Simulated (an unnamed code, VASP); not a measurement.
# One calculation of MoS, two programs

```
Mo S
1.0
     0.00000    2.77334    2.77334
     2.77334    0.00000    2.77334
     2.77334    2.77334    0.00000
Mo S
1 1
Direct
  0.00000 0.00000 0.00000
  0.50000 0.50000 0.50000
```

Alike in both runs: task single point; functional PBE; k mesh 14 × 14 × 14; occupations gaussian, width 0.1 eV; collinear spin; Hubbard terms Mo d U = 4.38 eV.

```csv
,VASP,unnamed code
version,VASP 6.6.1,unnamed code
potentials or method,"VASP PAW PBE potentials, release 64 (Mo_sv, S)","scalar-relativistic, plane waves, PAW"
plane-wave cutoff (eV),520,420
valence electrons in the cell,20,20
```

|  | VASP | unnamed code | unnamed code less VASP |
| --- | --- | --- | --- |
| gap on the k mesh at the Fermi level (eV) | none | none | - |
| pressure (GPa) | -4.3 | -2.8 | +1.52 |
| net moment per atom (μB) | 1.99 | 2.00 | +0.008 |
| size of the moment on the site where the two differ most (μB) | 3.58 | 3.26 | -0.326 |

Site moments also hang on the region over which each program counts them. The programs project onto different local orbitals, so the same U acts differently, and such runs can settle in different states. A gap of «none» marks a metal or a gap that the smearing closes. The unnamed code's warnings: filled band counts differ across k points.

How long it took:

|  | VASP | unnamed code |
| --- | --- | --- |
| wall time | not given | 15 s |
| run on | 1 core | 1 thread |
| processor | AMD EPYC 9R14 (Zen 4) | Intel Xeon Platinum 8259CL (Skylake/Cascade Lake) |
| launch command | `mpirun -np 1 vasp_std > vasp.out` | `dft run input.yaml --threads 1 --pin off --max-ram 2560MiB --backend cpu --events-out ev --progress --plain --runs-dir out` |

Each run was timed once on a shared host, so it is rough. A time includes anything else that the run computed. The unnamed code was a development build.
